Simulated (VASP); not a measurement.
# TePdO in VASP: single point with PBE

Aim: the single point of TePdO with PBE.

Program: VASP 6.6.1. These are calculated values, not measurements. Logs are shortened: lines on timing, memory, paths and dates and some standing lists are left out, and cuts for length are marked.

**1. The cell of the first run**

The cell holds a slab with vacuum, 3 atoms: a = 3.583 Å, b = 3.583 Å, c = 29.603 Å, α = 90.00°, β = 90.00°, γ = 120.00°.

**2. Single point, PBE**

INCAR reads:

```
SYSTEM = TePdO
ALGO = Normal
DIPOL = 0.5 0.5 0.304
EDIFF = 1E-6
ENCUT = 520
GGA = PE
GGA_COMPAT = .FALSE.
IDIPOL = 3
ISIF = 2
ISMEAR = -1
ISYM = -1
LASPH = .TRUE.
LCHARG = .TRUE.
LDIPOL = .TRUE.
LELF = .TRUE.
LREAL = .FALSE.
LVACPOTAV = .TRUE.
LVHAR = .TRUE.
LWAVE = .FALSE.
NBANDS = 18
NELM = 120
NELMDL = -8
PREC = Accurate
SIGMA = 0.02
```

KPOINTS reads:

```
explicit points
18
Reciprocal
  0.08333333   0.08333333   0.50000000 2
  0.08333333   0.25000000   0.50000000 2
  0.08333333   0.41666667   0.50000000 2
  0.08333333   0.58333333   0.50000000 2
  0.08333333   0.75000000   0.50000000 2
  0.08333333   0.91666667   0.50000000 2
  0.25000000   0.08333333   0.50000000 2
  0.25000000   0.25000000   0.50000000 2
  0.25000000   0.41666667   0.50000000 2
  0.25000000   0.58333333   0.50000000 2
  0.25000000   0.75000000   0.50000000 2
  0.25000000   0.91666667   0.50000000 2
  0.41666667   0.08333333   0.50000000 2
  0.41666667   0.25000000   0.50000000 2
  0.41666667   0.41666667   0.50000000 2
  0.41666667   0.58333333   0.50000000 2
  0.41666667   0.75000000   0.50000000 2
  0.41666667   0.91666667   0.50000000 2
```

POSCAR reads:

```
TePdO
1.0
    3.5829981333      0.0000000000      0.0000000000
   -1.7914990667      3.1029674052      0.0000000000
    0.0000000000      0.0000000000     29.6027251312
Pd O Te
1 1 1
Direct
    0.0000000000      0.0000000000      0.3109476040
    0.3333333333      0.6666666667      0.3393902840
    0.6666666667      0.3333333333      0.2617403034
```

Potentials or basis: VASP PAW PBE potentials, release 64 (Pd, O, Te).

Started as:

```console
> cat potpaw_PBE.64/Pd/POTCAR potpaw_PBE.64/O/POTCAR potpaw_PBE.64/Te/POTCAR > POTCAR
> mpirun -np 1 vasp_std > vasp.out
```

OUTCAR:

```text
SYSTEM = TePdO
   EDIFF = 1E-6
   ENCUT = 520
   GGA = PE
   ISIF = 2
   ISMEAR = -1
   ISYM = -1
   LASPH = .TRUE.
   LREAL = .FALSE.
   NELM = 120
   NELMDL = -8
   PREC = Accurate

 ion  position               nearest neighbor table
   1  0.000  0.000  0.311-   2 2.23   2 2.23   2 2.23   3 2.53   3 2.53   3 2.53
   2  0.333  0.667  0.339-   1 2.23   1 2.23   1 2.23
   3  0.667  0.333  0.262-   1 2.53   1 2.53   1 2.53

IMPORTANT INFORMATION: All symmetrisations will be switched off!
NOSYMM: (Re-)initialisation of all symmetry stuff for point group C_1.

----------------------------------------------------------------------------------------

                                     Primitive cell

  volume of cell :     329.1209

  direct lattice vectors                    reciprocal lattice vectors
     3.582998133  0.000000000  0.000000000     0.279095875  0.161136079  0.000000000
    -1.791499067  3.102967405  0.000000000     0.000000000  0.322272157  0.000000000
     0.000000000  0.000000000 29.602725131     0.000000000  0.000000000  0.033780674

  length of vectors
     3.582998133  3.582998133 29.602725131     0.322272157  0.322272157  0.033780674

  position of ions in fractional coordinates (direct lattice)
     0.000000000  0.000000000  0.310947604
     0.333333333  0.666666667  0.339390284
     0.666666667  0.333333333  0.261740303

  ion indices of the primitive-cell ions
   primitive index   ion index
                 1           1
                 2           2
                 3           3

----------------------------------------------------------------------------------------

 KPOINTS: explicit points

Read explicit list of k-points.

 Found     18 k-points:

 Following reciprocal coordinates:
            Coordinates               Weight
  0.083333  0.083333  0.500000      0.055556
  0.083333  0.250000  0.500000      0.055556
  0.083333  0.416667  0.500000      0.055556
  0.083333  0.583333  0.500000      0.055556
  0.083333  0.750000  0.500000      0.055556
  0.083333  0.916667  0.500000      0.055556
[... 10 lines left out ...]
  0.416667  0.750000  0.500000      0.055556
  0.416667  0.916667  0.500000      0.055556
   k-points           NKPTS =     18   k-points in BZ     NKDIM =     18   number of bands    NBANDS=     18
   number of dos      NEDOS =    301   number of ions     NIONS =      3
   total plane-waves  NPLWV = 175616
   dimension x,y,z NGX =    28 NGY =   28 NGZ =  224
   dimension x,y,z NGXF=    56 NGYF=   56 NGZF=  448
   ions per type =               1   1   1
   NGX,Y,Z   is equivalent  to a cutoff of  12.99, 12.99, 12.58 a.u.
   NGXF,Y,Z  is equivalent  to a cutoff of  25.98, 25.98, 25.16 a.u.
 SYSTEM =  TePdO
   PREC   = accura    normal or accurate (medium, high low for compatibility)
   ISTART =      0    job   : 0-new  1-cont  2-samecut
   ICHARG =      2    charge: 1-file 2-atom 10-const
   ISPIN  =      1    spin polarized calculation?
   LNONCOLLINEAR =      F non collinear calculations
   LSORBIT =      F    spin-orbit coupling
   LASPH  =      T    aspherical Exc in radial PAW
   ENCUT  =  520.0 eV  38.22 Ry    6.18 a.u.   6.66  6.66 55.04*2*pi/ulx,y,z
   NELM   =    120;   NELMIN=  2; NELMDL= -8     # of ELM steps
   EDIFF  = 0.1E-05   stopping-criterion for ELM
   LREAL  =      F    real-space projection
   EDIFFG = 0.1E-04   stopping-criterion for IOM
   NSW    =      0    number of steps for IOM
   IBRION =     -1    ionic relax: 0-MD 1-quasi-New 2-CG
   NFREE  =      0    steps in history (QN), initial steepest desc. (CG)
   ISIF   =      2    stress and relaxation
   ISYM   =     -1    0-nonsym 1-usesym 2-fastsym
   POTIM  = 0.5000    time-step for ionic-motion
   TEBEG  =    0.0;   TEEND  =   0.0 temperature during run
   PSTRESS=    0.0 pullay stress
   NELECT =      22.0000    total number of electrons
   NUPDOWN=      -1.0000    fix difference up-down
   EMIN   =  10.00;   EMAX   =-10.00  energy-range for DOS
   EFERMI =   0.00;   METHOD = LEGACY
   ISMEAR =    -1;   SIGMA  =   0.02  broadening in eV -4-tet -1-fermi 0-gaus
   EFERMI_NEDOS =   21; number of points for ismear=-14 and -15
   IALGO  =     38    algorithm
   IMIX   =      4    mixing-type and parameters
     AMIX     =   0.40;   BMIX     =  1.00
     AMIX_MAG =   1.60;   BMIX_MAG =  1.00
  volume/ion in A,a.u.               =     109.71       740.34
  Fermi-wavevector in a.u.,A,eV,Ry     =   0.664401  1.255537  6.006010  0.441429
  Thomas-Fermi vector in A             =   1.738078
   LORBIT       =      0    0 simple, 1 ext, 2 COOP (PROOUT), +10 PAW based schemes
   GGA     = PE    functional components
   LHFCALC =     F    Hartree Fock is set to
   AEXX    =    0.0000 exact exchange contribution
   IVDW    =     0    specifies the selected vdW correction
   LEPSILON=     F    determine dielectric tensor
   LRPA    =     F    only Hartree local field effects (RPA)
 non-spin polarized calculation
  energy-cutoff  :      520.00
  volume of cell :      329.12
 maximum number of plane-waves:      8920
 NGX is ok and might be reduce to    28
   NGX = 13   NGY = 13   NGZ =111

 number of electron      22.0000002 magnetization

 dipolmoment           0.000000      0.000000      0.185292 electrons x Angstroem

 Free energy of the ion-electron system (eV)
  ---------------------------------------------------
  ext. energy  EPLUGINS =         0.00000000
  ---------------------------------------------------
  free energy    TOTEN  =       -13.28808459 eV

  energy without entropy =      -13.28530227  energy(sigma->0) =      -13.28669343

 E-fermi :  -3.8376     XC(G=0):  -2.1634

 val. band max:       -3.8895044511   @ k =   0.2500   0.9167   0.5000
 cond. band min:      -3.7899974953   @ k =   0.4167   0.2500   0.5000
 fundamental gap:      0.0995069558
 Fermi energy:        -3.8375805728

 k-point     1 :       0.0833    0.0833    0.5000
  band No.  band energies     occupation
      1     -20.4702      2.00000
      2     -16.2778      2.00000
      3      -9.1158      2.00000
      4      -8.7407      2.00000
      5      -8.2080      2.00000
      6      -7.0392      2.00000
[... 355 lines left out ...]
      5      -8.3240      2.00000
      6      -7.2370      2.00000
[... 10 lines left out ...]
     17       3.1145      0.00000
     18       3.8095      0.00000

------------------------ aborting loop because EDIFF is reached ----------------------------------------

  FORCE on cell =-STRESS in cart. coord.  units (eV):
  Direction    XX          YY          ZZ          XY          YZ          ZX
  --------------------------------------------------------------------------------------
  -------------------------------------------------------------------------------------
  Total        1.0541183      1.0335507      0.5485345     -0.0178121     -0.0064952      0.0112501
  in kB        5.1315011      5.0313771      2.6702936     -0.0867101     -0.0316191      0.0547658
  external PRESSURE =       4.2777239 kB  Pullay stress =       0.0000000 kB

 VOLUME and BASIS-vectors are now :
 -----------------------------------------------------------------------------
  energy-cutoff  :      520.00
  volume of cell :      329.12
      direct lattice vectors                 reciprocal lattice vectors
     3.582998133  0.000000000  0.000000000     0.279095875  0.161136079  0.000000000
    -1.791499067  3.102967405  0.000000000     0.000000000  0.322272157  0.000000000
     0.000000000  0.000000000 29.602725131     0.000000000  0.000000000  0.033780674

 POSITION                                       TOTAL-FORCE (eV/Angst)
 -----------------------------------------------------------------------------------
      0.00000      0.00000      9.20490        -0.026836      0.015494      0.085032
     -0.00000      2.06864     10.04688         0.021910     -0.012650      0.194557
      1.79150      1.03432      7.74823         0.004926     -0.002844     -0.279589
 -----------------------------------------------------------------------------------
    total drift:                                0.000000     -0.000000      0.000033

  FREE ENERGIE OF THE ION-ELECTRON SYSTEM (eV)
  ---------------------------------------------------
  free  energy   TOTEN  =       -13.2880845910 eV

  energy  without entropy=      -13.2853022698  energy(sigma->0) =      -13.28669343

 vacuum level on the upper side and lower side of the slab         3.540         0.526
```

stdout:

```text
POSCAR found type information on POSCAR PdO Te
 POSCAR found :  3 types and       3 ions
 scaLAPACK will be used
 LDA part: xc-table for (Slater+PW92), standard interpolation
 POSCAR, INCAR and KPOINTS ok, starting setup
 FFT: planning ... GRIDC
 FFT: planning ... GRID_SOFT
 FFT: planning ... GRID
 WAVECAR not read
 entering main loop
 -----------------------------------------------------------------------------
|                                                                             |
|           W    W    AA    RRRRR   N    N  II  N    N   GGGG   !!!           |
|           W    W   A  A   R    R  NN   N  II  NN   N  G    G  !!!           |
|           W    W  A    A  R    R  N N  N  II  N N  N  G       !!!           |
|           W WW W  AAAAAA  RRRRR   N  N N  II  N  N N  G  GGG   !            |
|           WW  WW  A    A  R   R   N   NN  II  N   NN  G    G                |
|           W    W  A    A  R    R  N    N  II  N    N   GGGG   !!!           |
|                                                                             |
|     Did not find any points to average over, which means that no vacuum     |
|     field-free region was found. Please increase the size of  your cell     |
|     in the dimension of the dipole correction to obtain accurate            |
|     workfunction values.                                                    |
|                                                                             |
 -----------------------------------------------------------------------------
```

Wall time 3.2 min (1 thread of Intel Xeon 6975P-C (Granite Rapids), shared host); peak memory 0.49 GiB.

What came out:

```yaml
Free_energy: -13.2881 eV
Largest_force: 0.280 eV/Å
Band_gap_on_the_k_mesh: 0.10 eV (least direct gap 0.63 eV)
```

Forces on the atoms (eV/Å):
```
Pd  -0.027  0.015  0.085
O    0.022 -0.013  0.195
Te   0.005 -0.003 -0.280
```

Caveat: semilocal functionals underestimate gaps, and a narrow one can read as zero; spin-orbit coupling is left out, which moves the levels of the heavy elements.
